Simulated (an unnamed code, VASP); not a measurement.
**Nb2PdSe4 in VASP and in the unnamed code**

```
Nb Pd Se
1.0
     3.55226    0.00000    0.00000
    -1.77613    3.07635    0.00000
     0.00000    0.00000   13.64713
Nb Pd Se
2 1 4
Direct
  0.00000 0.00000 0.24288
  0.00000 0.00000 0.75712
  0.00000 0.00000 0.00000
  0.33333 0.66667 0.12516
  0.33333 0.66667 0.36434
  0.66667 0.33333 0.63566
  0.66667 0.33333 0.87484
```

Alike in both runs: functional PBE; k mesh 12 × 12 × 4; occupations gaussian, width 0.1 eV; no spin polarisation.

The unnamed code relaxed the structure, and its values are those at the end. VASP's run is a single point on that final structure, the one shown.

|  | VASP | unnamed code |
| --- | --- | --- |
| version | VASP 6.6.1 | unnamed code |
| potentials or method | VASP PAW PBE potentials, release 64 (Nb_sv, Pd, Se) | scalar-relativistic, plane waves, PAW |
| plane-wave cutoff (eV) | 520 | 420 |
| valence electrons in the cell | 60 | 108 |

```csv
,VASP,unnamed code,unnamed code less VASP
gap on the k mesh at the Fermi level (eV),none,none,-
pressure (GPa),0.0,0.0,+0.03
```

A gap of «none» marks a metal or a gap that the smearing closes. VASP's potentials hold 60 valence electrons a cell and the unnamed code's 108, so a difference there can come from the potentials and not from the codes.

How long it took:

|  | VASP | unnamed code |
| --- | --- | --- |
| wall time | not given | 145 s |
| run on | 1 core | 1 thread |
| processor | Intel Xeon 8259CL | Intel Xeon 6975P-C (Granite Rapids) |
| launch command | `mpirun -np 1 vasp_std > vasp.out` | `dft run input.yaml --threads 1 --pin off --max-ram 2560MiB --backend cpu --events-out ev --progress --plain --runs-dir out` |

Each run was timed once on a shared host, so it is rough. The unnamed code's time covers its whole relaxation, of 8 steps. The unnamed code was a development build. These times show the scale of the cost.
